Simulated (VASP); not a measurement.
Runs of VASP 6.6.1 on Al4FeCo3. The structure is that of space group P4/mmm (No. 123), or close to it. The cells are those of the table. 

```csv
cell,k mesh,smearing,gap on the mesh (eV),pressure (GPa),largest force (eV/Å)
"a = 5.708, b = 5.708, c = 2.857 Å, 8 atoms",8 × 8 × 14,gaussian 0.1 eV,none,-0.1,-
"a = 2.854, b = 5.708, c = 5.710 Å, 8 atoms",8 × 4 × 4,gaussian 0.2 eV,none,0.1,0.01
"a = 2.857, b = 5.708, c = 5.708 Å, 8 atoms",8 × 4 × 4,gaussian 0.2 eV,none,-0.1,0.02
"a = 5.708, b = 5.708, c = 2.857 Å, 8 atoms",4 × 4 × 6,gaussian 0.1 eV,none,(a),0.02
```

Alike in all rows: task single point; level PBE; potentials or basis VASP PAW PBE potentials, release 64 (Al, Fe, Co); no spin polarisation; cutoff (eV) 520.

Problem. Estimate the missing entries.

Solution. (a) -0.2.

Caveats: some runs use coarse meshes; the run has no spin polarisation.

A gap of «none» marks levels without a gap at the run's occupations.

Time and hardware: 4 timed runs behind this (PBE single point; inputs of 8 atoms) took 60 s to 4.6 min of wall time each, on one MPI rank of AMD EPYC 9R45 (Zen 5). Launch command: `mpirun -np 1 vasp_std > vasp.out`. The hosts were shared with other jobs.
